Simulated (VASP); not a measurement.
Bi: single point with PBEsol

The system is Bi.

```
Bi
1.0
     2.23030    1.28766    3.75665
    -2.23030    1.28766    3.75665
     0.00000   -2.57533    3.75665
Bi
2
Direct
  0.23974 0.23974 0.23974
  0.76026 0.76026 0.76026
```

| Item | Value |
| --- | --- |
| Program | VASP 6.6.1 |
| Task | single point |
| Functional | PBEsol |
| Potentials or basis | VASP PAW PBE potentials, release 64 (Bi_d) |
| Cutoff | 520 eV |
| k mesh | 12 × 12 × 12 |
| Occupations | gaussian, width 0.1 eV |
| Spin | no spin polarisation |
| Dipole correction | no |
| Further INCAR settings | ALGO = Fast; EDIFF = 1e-06; NBANDS = 22 |

| Quantity | Value |
| --- | --- |
| Pressure | 2.8 GPa |
| Band gap on the k mesh | zero (bands 15 and 16 overlap by 0.26 eV) |

Stress tensor (GPa, compression positive):
```
2.88 0.00 0.00
0.00 2.88 0.00
0.00 0.00 2.78
```

Levels at points of the mesh, in eV from the Fermi level:
| k point | band 11 | band 12 | band 13 | band 14 | band 15 | band 16 | band 17 | band 18 | band 19 | band 20 |
| --- | --- | --- | --- | --- | --- | --- | --- | --- | --- | --- |
| (0.00, 0.00, 0.00) | -13.62 | -7.19 | -1.60 | -1.40 | -1.40 | 2.99 | 3.19 | 3.19 | 5.40 | 5.54 |
| (0.50, 0.00, 0.00) | -11.38 | -10.94 | -1.01 | -0.94 | -0.33 | -0.27 | 0.20 | 0.51 | 8.01 | 8.69 |
| (0.50, 0.50, 0.00) | -11.51 | -9.42 | -5.32 | -3.41 | -3.30 | 2.35 | 5.35 | 5.55 | 7.54 | 9.76 |
| (0.50, 0.50, 0.50) | -11.87 | -10.54 | -0.77 | -0.55 | -0.55 | 0.28 | 0.28 | 0.38 | 7.63 | 9.05 |

It took 110 s on 1 thread of Intel(R) Xeon(R) 6975P-C (Granite Rapids) (shared host), peak memory 0.35 GiB.

Caveat: the PAW data sets were made with another functional, which shifts forces and pressure a little; spin-orbit coupling is left out, which moves the levels of the heavy elements.
